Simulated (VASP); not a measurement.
YS, 2 atoms in the cell. The structure is tetragonal, space group I4/mmm (No. 139). Conventional cell: a = 3.880 Å, b = 3.880 Å, c = 5.323 Å, α = 90.00°, β = 90.00°, γ = 90.00°. Y (site symmetry 4/mmm) has 6 S at 2.66 to 2.74 Å within 3.5 Å. S (site symmetry 4/mmm) has 6 Y at 2.66 to 2.74 Å within 3.5 Å.  This cell differs from its parent crystal: strain +0.000 along x and y, -0.030 along z.

| Quantity | Value |
| --- | --- |
| Program | VASP 6.6.1 |
| Task | single point |
| Functional | r2SCAN |
| Potentials or basis | VASP PAW PBE potentials, release 64 (Y_sv, S) |
| Cutoff | 520 eV |
| k mesh | 16 × 16 × 16 |
| Occupations | gaussian, width 0.15 eV |
| Spin | no spin polarisation |
| Dipole correction | no |
| Further INCAR settings | ALGO = Normal; EDIFF = 1e-07; NBANDS = 16 |

Potentials or basis: VASP PAW PBE potentials, release 64 (Y_sv, S).

The run is started by

```sh
$ cat potpaw_PBE.64/Y_sv/POTCAR potpaw_PBE.64/S/POTCAR > POTCAR
$ cp INCAR.step1 INCAR
$ mpirun -np 1 vasp_std > vasp.out
$ cp INCAR.step2 INCAR
$ mpirun -np 1 vasp_std > vasp.out
```

Hardware: 1 thread of Intel(R) Xeon(R) 6975P-C (Granite Rapids), with other jobs on the host.

Question: Estimate the wall time of this run.

Answer: Wall time 7.8 min on 1 thread of Intel(R) Xeon(R) 6975P-C (Granite Rapids), on a shared host, peak memory 0.38 GiB. Counts: k points 349.
